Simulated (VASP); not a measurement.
# ScSb2P3 (P6/mmm) in VASP: notebook

ScSb2P3 is run at these levels: PBE; tasks: single point.

Everything below comes from runs of VASP 6.6.1. Logs are shortened: lines on timing, memory, paths and dates and some standing lists are left out, and cuts for length are marked.

## 1. The cell of the first run

Symmetry: P6/mmm, No. 191, hexagonal system. The conventional cell has a = 5.727 Å, b = 5.727 Å, c = 4.659 Å, α = 90.00°, β = 90.00°, γ = 120.00°. Sc (site symmetry 6/mmm) has 6 Sb at 3.31 Å and 12 P at 3.69 Å within 4.3 Å. Within 3.8 Å of Sb (site symmetry -6m2) lie 6 P at 2.86 Å and 3 Sc at 3.31 Å and 3 Sb at 3.31 Å. Within 3.8 Å of P (site symmetry mmm) lie 4 Sb at 2.86 Å and 4 P at 2.86 Å and 4 Sc at 3.69 Å.

The cell was built from a structure type or drawn by symmetry, and may not be a known phase.

## 2. Single point, PBE

INCAR reads:

```
SYSTEM = ScSb2P3
ALGO = Normal ; EDIFF = 1E-6
ENCUT = 500 ; GGA = PE
GGA_COMPAT = .False. ; ISIF = 2
ISMEAR = 0 ; LASPH = .True.
LCHARG = .True. ; LELF = .True.
LREAL = .False. ; LVHAR = .True.
LWAVE = .False. ; NBANDS = 27
NELM = 120 ; PREC = Accurate
SIGMA = 0.1
```

KPOINTS reads:

```
k-points
0
Gamma
  3 3 4
  0 0 0
```

POSCAR reads:

```
ScSb2P3
1.0
    5.7273710062      0.0000000000      0.0000000000
   -2.8636855031      4.9600487883      0.0000000000
    0.0000000000      0.0000000000      4.6588941156
Sc Sb P
1 2 3
Direct
    0.0000000000      0.0000000000      0.0000000000
    0.6666666667      0.3333333333      0.0000000000
    0.3333333333      0.6666666667      0.0000000000
    0.5000000000      0.0000000000      0.5000000000
    0.5000000000      0.5000000000      0.5000000000
    0.0000000000      0.5000000000      0.5000000000
```

Potentials or basis: VASP PAW PBE potentials, release 64 (Sc_sv, Sb, P).

The run is started by

```
> cat potpaw_PBE.64/Sc_sv/POTCAR potpaw_PBE.64/Sb/POTCAR potpaw_PBE.64/P/POTCAR > POTCAR
> mpirun -np 1 vasp_std > vasp.out
```

OUTCAR:

```text
SYSTEM = ScSb2P3
   EDIFF = 1E-6
   ENCUT = 500
   GGA = PE
   ISIF = 2
   ISMEAR = 0
   LASPH = .True.
   LREAL = .False.
   NELM = 120
   PREC = Accurate

 ion  position               nearest neighbor table
   1  0.000  0.000  0.000-   2 3.31   3 3.31   2 3.31   3 3.31   2 3.31   3 3.31
   2  0.667  0.333  0.000-   6 2.86   6 2.86   4 2.86   4 2.86   5 2.86   5 2.86   3 3.31   1 3.31
                             3 3.31   1 3.31   1 3.31   3 3.31
   3  0.333  0.667  0.000-   6 2.86   6 2.86   4 2.86   4 2.86   5 2.86   5 2.86   1 3.31   2 3.31
                             2 3.31   1 3.31   1 3.31   2 3.31
   4  0.500  0.000  0.500-   2 2.86   3 2.86   2 2.86   3 2.86   5 2.86   6 2.86   5 2.86   6 2.86

   5  0.500  0.500  0.500-   2 2.86   3 2.86   2 2.86   3 2.86   6 2.86   6 2.86   4 2.86   4 2.86

   6  0.000  0.500  0.500-   2 2.86   3 2.86   2 2.86   3 2.86   5 2.86   5 2.86   4 2.86   4 2.86

  LATTYP: Found a hexagonal cell.
 ALAT       =     5.7273710062
 C/A-ratio  =     0.8134437442

  Lattice vectors:

 A1 = (   5.7273710062,   0.0000000000,   0.0000000000)
 A2 = (  -2.8636855031,   4.9600487883,   0.0000000000)
 A3 = (   0.0000000000,   0.0000000000,   4.6588941156)

Analysis of symmetry for initial positions (statically):
=====================================================================
 Subroutine PRICEL returns:
 Original cell was already a primitive cell.

 Routine SETGRP: Setting up the symmetry group for a
 hexagonal supercell.

 Subroutine GETGRP returns: Found 24 space group operations
 (whereof 24 operations were pure point group operations)
 out of a pool of 24 trial point group operations.

The static configuration has the point symmetry D_6h.

Analysis of symmetry for dynamics (positions and initial velocities):
=====================================================================
 Subroutine PRICEL returns:
 Original cell was already a primitive cell.

 Routine SETGRP: Setting up the symmetry group for a
 hexagonal supercell.

 Subroutine GETGRP returns: Found 24 space group operations
 (whereof 24 operations were pure point group operations)
 out of a pool of 24 trial point group operations.

The dynamic configuration has the point symmetry D_6h.

 Subroutine INISYM returns: Found 24 space group operations
 (whereof 24 operations are pure point group operations),
 and found     1 'primitive' translations

----------------------------------------------------------------------------------------

                                     Primitive cell

  volume of cell :     132.3500

  direct lattice vectors                    reciprocal lattice vectors
     5.727371006  0.000000000  0.000000000     0.174600178  0.100805460  0.000000000
    -2.863685503  4.960048788  0.000000000     0.000000000  0.201610920  0.000000000
     0.000000000  0.000000000  4.658894116     0.000000000  0.000000000  0.214643213

  length of vectors
     5.727371006  5.727371006  4.658894116     0.201610920  0.201610920  0.214643213

  position of ions in fractional coordinates (direct lattice)
     0.000000000  0.000000000  0.000000000
     0.666666667  0.333333333  0.000000000
     0.333333333  0.666666667  0.000000000
     0.500000000  0.000000000  0.500000000
     0.500000000  0.500000000  0.500000000
     0.000000000  0.500000000  0.500000000

  ion indices of the primitive-cell ions
   primitive index   ion index
                 1           1
                 2           2
                 3           3
                 4           4
                 5           5
                 6           6

----------------------------------------------------------------------------------------

 KPOINTS: k-points

Automatic generation of k-mesh.
 Grid dimensions read from file:
 generate k-points for:    3    3    4

 Generating k-lattice:

  Cartesian coordinates                     Fractional coordinates (reciprocal lattice)
     0.058200059  0.033601820  0.000000000     0.333333333  0.000000000  0.000000000
     0.000000000  0.067203640  0.000000000     0.000000000  0.333333333  0.000000000
     0.000000000  0.000000000  0.053660803     0.000000000  0.000000000  0.250000000

  Length of vectors
     0.067203640  0.067203640  0.053660803

  Shift w.r.t. Gamma in fractional coordinates (k-lattice)
     0.000000000  0.000000000  0.000000000

 Subroutine IBZKPT returns following result:
 ===========================================

 Found      9 irreducible k-points:

 Following reciprocal coordinates:
            Coordinates               Weight
  0.000000  0.000000  0.000000      1.000000
  0.333333  0.000000  0.000000      6.000000
  0.333333  0.333333  0.000000      2.000000
  0.000000  0.000000  0.250000      2.000000
  0.333333  0.000000  0.250000     12.000000
  0.333333  0.333333  0.250000      4.000000
  0.000000  0.000000  0.500000      1.000000
  0.333333  0.000000  0.500000      6.000000
  0.333333  0.333333  0.500000      2.000000
   k-points           NKPTS =      9   k-points in BZ     NKDIM =      9   number of bands    NBANDS=     27
   number of dos      NEDOS =    301   number of ions     NIONS =      6
   total plane-waves  NPLWV =  63504
   dimension x,y,z NGX =    42 NGY =   42 NGZ =   36
   dimension x,y,z NGXF=    84 NGYF=   84 NGZF=   72
   ions per type =               1   2   3
   NGX,Y,Z   is equivalent  to a cutoff of  12.19, 12.19, 12.85 a.u.
   NGXF,Y,Z  is equivalent  to a cutoff of  24.38, 24.38, 25.69 a.u.
 SYSTEM =  ScSb2P3
   PREC   = accura    normal or accurate (medium, high low for compatibility)
   ISTART =      0    job   : 0-new  1-cont  2-samecut
   ICHARG =      2    charge: 1-file 2-atom 10-const
   ISPIN  =      1    spin polarized calculation?
   LNONCOLLINEAR =      F non collinear calculations
   LSORBIT =      F    spin-orbit coupling
   LASPH  =      T    aspherical Exc in radial PAW
   ENCUT  =  500.0 eV  36.75 Ry    6.06 a.u.  10.44 10.44  8.49*2*pi/ulx,y,z
   NELM   =    120;   NELMIN=  2; NELMDL= -5     # of ELM steps
   EDIFF  = 0.1E-05   stopping-criterion for ELM
   LREAL  =      F    real-space projection
   EDIFFG = 0.1E-04   stopping-criterion for IOM
   NSW    =      0    number of steps for IOM
   IBRION =     -1    ionic relax: 0-MD 1-quasi-New 2-CG
   NFREE  =      0    steps in history (QN), initial steepest desc. (CG)
   ISIF   =      2    stress and relaxation
   ISYM   =      2    0-nonsym 1-usesym 2-fastsym
   POTIM  = 0.5000    time-step for ionic-motion
   TEBEG  =    0.0;   TEEND  =   0.0 temperature during run
   PSTRESS=    0.0 pullay stress
   NELECT =      36.0000    total number of electrons
   NUPDOWN=      -1.0000    fix difference up-down
   EMIN   =  10.00;   EMAX   =-10.00  energy-range for DOS
   EFERMI =   0.00;   METHOD = LEGACY
   ISMEAR =     0;   SIGMA  =   0.10  broadening in eV -4-tet -1-fermi 0-gaus
   EFERMI_NEDOS =   21; number of points for ismear=-14 and -15
   IALGO  =     38    algorithm
   IMIX   =      4    mixing-type and parameters
     AMIX     =   0.40;   BMIX     =  1.00
     AMIX_MAG =   1.60;   BMIX_MAG =  1.00
  volume/ion in A,a.u.               =      22.06       148.86
  Fermi-wavevector in a.u.,A,eV,Ry     =   1.060721  2.004471 15.308296  1.125128
  Thomas-Fermi vector in A             =   2.196111
   LORBIT       =      0    0 simple, 1 ext, 2 COOP (PROOUT), +10 PAW based schemes
   GGA     = PE    functional components
   LHFCALC =     F    Hartree Fock is set to
   AEXX    =    0.0000 exact exchange contribution
   IVDW    =     0    specifies the selected vdW correction
   LEPSILON=     F    determine dielectric tensor
   LRPA    =     F    only Hartree local field effects (RPA)
 non-spin polarized calculation
 Gauss-broadening in eV      SIGMA  =   0.10
  energy-cutoff  :      500.00
  volume of cell :      132.35
 maximum number of plane-waves:      3401
 NGX is ok and might be reduce to    42
   NGX = 21   NGY = 21   NGZ = 17

 number of electron      35.9999999 magnetization

 Free energy of the ion-electron system (eV)
  ---------------------------------------------------
  ext. energy  EPLUGINS =         0.00000000
  ---------------------------------------------------
  free energy    TOTEN  =       -27.57868261 eV

  energy without entropy =      -27.54775542  energy(sigma->0) =      -27.56321902

 E-fermi :   7.2615     XC(G=0): -10.1386

 val. band max:        7.0688971641   @ k =   0.3333   0.3333   0.5000
 cond. band min:       7.2757857216   @ k =   0.3333   0.3333   0.2500
 fundamental gap:      0.2068885575
 Fermi energy:         7.2615320401

 k-point     1 :       0.0000    0.0000    0.0000
  band No.  band energies     occupation
      1     -43.5552      2.00000
      2     -22.2893      2.00000
      3     -22.0885      2.00000
      4     -22.0885      2.00000
      5      -6.7506      2.00000
      6      -2.2445      2.00000
[... 19 lines left out ...]
     26       9.3748      0.00000
     27       9.6497      0.00000

 k-point     2 :       0.3333    0.0000    0.0000
  band No.  band energies     occupation
      1     -43.5552      2.00000
      2     -22.2892      2.00000
      3     -22.0893      2.00000
      4     -22.0887      2.00000
      5      -6.2632      2.00000
      6      -4.4194      2.00000
[... 19 lines left out ...]
     26       9.3587      0.00000
     27       9.7515      0.00000

 k-point     3 :       0.3333    0.3333    0.0000
  band No.  band energies     occupation
      1     -43.5552      2.00000
      2     -22.2892      2.00000
      3     -22.0892      2.00000
      4     -22.0892      2.00000
      5      -5.4815      2.00000
      6      -5.4815      2.00000
[... 144 lines left out ...]
      1     -43.5551      2.00000
      2     -22.2923      2.00000
      3     -22.0889      2.00000
      4     -22.0884      2.00000
      5      -5.1002      2.00000
      6      -3.8637      2.00000
[... 19 lines left out ...]
     26      10.0851      0.00000
     27      10.4180      0.00000

 k-point     9 :       0.3333    0.3333    0.5000
  band No.  band energies     occupation
      1     -43.5551      2.00000
      2     -22.2923      2.00000
      3     -22.0889      2.00000
      4     -22.0889      2.00000
      5      -4.3455      2.00000
      6      -4.3455      2.00000
[... 19 lines left out ...]
     26       9.4146      0.00000
     27       9.4146      0.00000

------------------------ aborting loop because EDIFF is reached ----------------------------------------

  FORCE on cell =-STRESS in cart. coord.  units (eV):
  Direction    XX          YY          ZZ          XY          YZ          ZX
  --------------------------------------------------------------------------------------
  -------------------------------------------------------------------------------------
  Total       -0.0050372     -0.0050372      0.0784008      0.0000000      0.0000000      0.0000000
  in kB       -0.0609780     -0.0609780      0.9490890      0.0000000      0.0000000      0.0000000
  external PRESSURE =       0.2757110 kB  Pullay stress =       0.0000000 kB

 VOLUME and BASIS-vectors are now :
 -----------------------------------------------------------------------------
  energy-cutoff  :      500.00
  volume of cell :      132.35
      direct lattice vectors                 reciprocal lattice vectors
     5.727371006  0.000000000  0.000000000     0.174600178  0.100805460  0.000000000
    -2.863685503  4.960048788  0.000000000     0.000000000  0.201610920  0.000000000
     0.000000000  0.000000000  4.658894116     0.000000000  0.000000000  0.214643213

 POSITION                                       TOTAL-FORCE (eV/Angst)
 -----------------------------------------------------------------------------------
      0.00000      0.00000      0.00000        -0.000000      0.000000     -0.000000
      2.86369      1.65335      0.00000        -0.000000      0.000000      0.000000
     -0.00000      3.30670      0.00000         0.000000     -0.000000     -0.000000
      2.86369      0.00000      2.32945        -0.000000      0.000000     -0.000000
      1.43184      2.48002      2.32945         0.000000      0.000000     -0.000000
     -1.43184      2.48002      2.32945         0.000000      0.000000     -0.000000
 -----------------------------------------------------------------------------------
    total drift:                                0.000000     -0.000000     -0.000000

  FREE ENERGIE OF THE ION-ELECTRON SYSTEM (eV)
  ---------------------------------------------------
  free  energy   TOTEN  =       -27.5786826119 eV

  energy  without entropy=      -27.5477554223  energy(sigma->0) =      -27.56321902
```

Run time: 28 s. Hardware: 1 thread of AMD EPYC 9R45 (Zen 5), shared host; peak memory 0.22 GiB.

Results:

```
Free energy            : -27.5787 eV
Pressure               : 0.0 GPa
Band gap on the k mesh : zero (bands 18 and 19 overlap by 1.41 eV)
```

Levels at points of the mesh, in eV from the Fermi level:
```
           k point  band 15  band 16  band 17  band 18  band 19  band 20
(0.00, 0.00, 0.00)    -2.08    -1.54    -1.54    -1.41    -0.48     0.56
(0.00, 0.00, 0.50)    -1.22    -1.22     0.32     0.93     1.28     1.28
```

Caveat: the k points lie up to 0.42 Å⁻¹ apart, too coarse for converged energies and pressures of a metal; spin-orbit coupling is left out, which moves the levels of the heavy elements.

(Part 1 of 2 ends here.)
